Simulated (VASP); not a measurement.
Y:

```
Y
1.0
     3.71894    0.00000    0.00000
    -1.85947    3.22069    0.00000
     0.00000    0.00000    5.84299
Y
2
Direct
  0.66667 0.33333 0.75000
  0.33333 0.66667 0.25000
```

Base run:

```yaml
Program: VASP 6.6.1
Functional: LDA
Potentials_or_basis: VASP PAW LDA potentials, release 64 (Y_sv)
Cutoff: 520 eV
k_mesh: 8 × 8 × 5
Occupations: fermi-dirac, width 0.05 eV
Spin: no spin polarisation
```

Its results: band gap on the k mesh zero (bands 11 and 12 overlap by 1.24 eV); pressure -5.6 GPa.

Question: The run is repeated on the same cell with these changes: functional from LDA to r2SCAN; potentials or basis from VASP PAW LDA potentials, release 64 (Y_sv) to VASP PAW PBE potentials, release 64 (Y_sv). What comes out?

Answer: Band gap on the k mesh zero (bands 11 and 12 overlap by 1.27 eV); pressure -1.6 GPa.

Caveats: the cell stands under tension (at least some runs); the PAW data sets were made with another functional, which shifts forces and pressure a little (at least some runs).

Wall-clock times with 2 atoms in the input: LDA single point, 19 s; r2SCAN single point, 1.7 min. They ran on one MPI rank of Intel Xeon 6975P-C (Granite Rapids). Launch command: `mpirun -np 1 vasp_std > vasp.out`. This isn't a like-for-like benchmark. The hosts were shared with other jobs.
